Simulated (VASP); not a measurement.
Here is a VASP 6.6.1 calculation.

The input POSCAR:

```
Co2B2Au
1.0
    0.0000000000      3.3833960000      0.0000000000
    3.3833960000      0.0000000000      0.0000000000
    1.6916980000      1.6916980000     -4.2375420000
Au Co B
1 2 2
Direct
    0.0000000000      0.0000000000      0.0000000000
    0.7500000000      0.2500000000      0.5000000000
    0.2500000000      0.7500000000      0.5000000000
    0.3745000000      0.3745000000      0.2510000000
    0.6255000000      0.6255000000      0.7490000000
```

Contents of INCAR.step1:

```
PREC     = Accurate       # precision mode
ENCUT    = 520            # plane-wave cutoff, eV
ISMEAR   = -1             # smearing method
SIGMA    = 0.1            # smearing width, eV
LREAL    = F              # projectors in reciprocal space
LASPH    = T              # aspherical terms in the spheres
NELM     = 100            # most SCF steps
NBANDS   = 26             # bands
GGA      = PE             # functional
ALGO     = Normal         # electronic algorithm
EDIFF    = 1E-4           # SCF threshold, eV
LWAVE    = T              # write WAVECAR
LCHARG   = F              # write CHGCAR
```

INCAR.step2

```
PREC     = Accurate       # precision mode
ENCUT    = 520            # plane-wave cutoff, eV
EDIFF    = 1E-7           # SCF threshold, eV
ISMEAR   = -1             # smearing method
SIGMA    = 0.1            # smearing width, eV
LREAL    = F              # projectors in reciprocal space
LASPH    = T              # aspherical terms in the spheres
NELM     = 100            # most SCF steps
ALGO     = Normal         # electronic algorithm
ISIF     = 2              # what is computed and relaxed
LWAVE    = F              # write WAVECAR
LCHARG   = F              # write CHGCAR
METAGGA  = R2SCAN         # meta-GGA
LMIXTAU  = T            
NBANDS   = 26             # bands
ISTART   = 1
```

File KPOINTS:

```
Automatic mesh
0
Gamma
  11 11 11
```

Potentials or basis: VASP PAW PBE potentials, release 64 (Au, Co, B).

The run is started by

```console
$ cat potpaw_PBE.64/Au/POTCAR potpaw_PBE.64/Co/POTCAR potpaw_PBE.64/B/POTCAR > POTCAR
$ cp INCAR.step1 INCAR
$ mpirun -np 1 vasp_std > vasp.out
$ cp INCAR.step2 INCAR
$ mpirun -np 1 vasp_std > vasp.out
```

Task: Estimate the largest force.

Result: 0.309 eV/Å.

Task: Predict the band gap on the k mesh.

Result: Zero (an odd number of electrons rules out a gap without spin polarisation).

Task: What does it give for the pressure?

Result: 8.3 GPa.

Stress tensor (GPa, compression positive):
```
11.07  0.00  0.00
 0.00 11.07  0.00
 0.00  0.00  2.83
```

Caveat: the cell stands under pressure; the PAW data sets were made with another functional, which shifts forces and pressure a little; spin-orbit coupling is left out, which moves the levels of the heavy elements; the run has no spin polarisation. Spin polarisation is off, so any magnetic state and its effect on volume and gap are missing.

Timing: the r2SCAN single point behind this (5 atoms in its input) needed 6.5 min (wall time) on one MPI rank of Intel Xeon 6975P-C (Granite Rapids). The host was shared with other jobs.
